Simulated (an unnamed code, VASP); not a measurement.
One calculation of HgSe, two programs

```
Hg Se
1.0
    -2.21295    2.21295    3.13095
     2.21295   -2.21295    3.13095
     2.21295    2.21295   -3.13095
Hg Se
1 1
Direct
  0.25000 0.75000 0.50000
  0.50000 0.50000 0.00000
```

Alike in both runs: functional PBE; k mesh 18 × 18 × 18; occupations gaussian, width 0.1 eV; no spin polarisation.

The unnamed code relaxed the structure, and its values are those at the end. VASP's run is a single point on that final structure, the one shown.

```csv
,VASP,unnamed code
version,VASP 6.6.1,unnamed code
potentials or method,"VASP PAW PBE potentials, release 64 (Hg, Se), cutoff 500 eV","scalar-relativistic, plane waves, PAW"
valence electrons in the cell,18,36
```

The unnamed code gave:

| Quantity | Value |
| --- | --- |
| gap on the k mesh at the Fermi level (eV) | none |
| pressure (GPa) | 0.0 |

Problem. Estimate VASP's values.

Solution. gap on the k mesh at the Fermi level (eV): none; pressure (GPa): 0.2.

A gap of «none» marks a metal or a gap that the smearing closes. The functional is the same, so the differences come from potentials, cutoffs and numerics. VASP's potentials hold 18 valence electrons a cell and the unnamed code's 36, so a difference there can come from the potentials and not from the codes.

Neither program's run includes spin-orbit coupling.

Time and hardware:

- unnamed code: 234 s of wall time on 1 thread of an Arm Neoverse V1, started by `dft run input.yaml --threads 1 --pin off --max-ram 2560MiB --backend cpu --events-out ev --progress --plain --runs-dir out`.

Each time is that of a single run on a shared host, so it is rough. The unnamed code's time covers its whole relaxation, of 4 steps. The unnamed code was a development build. These times show the scale of the cost.
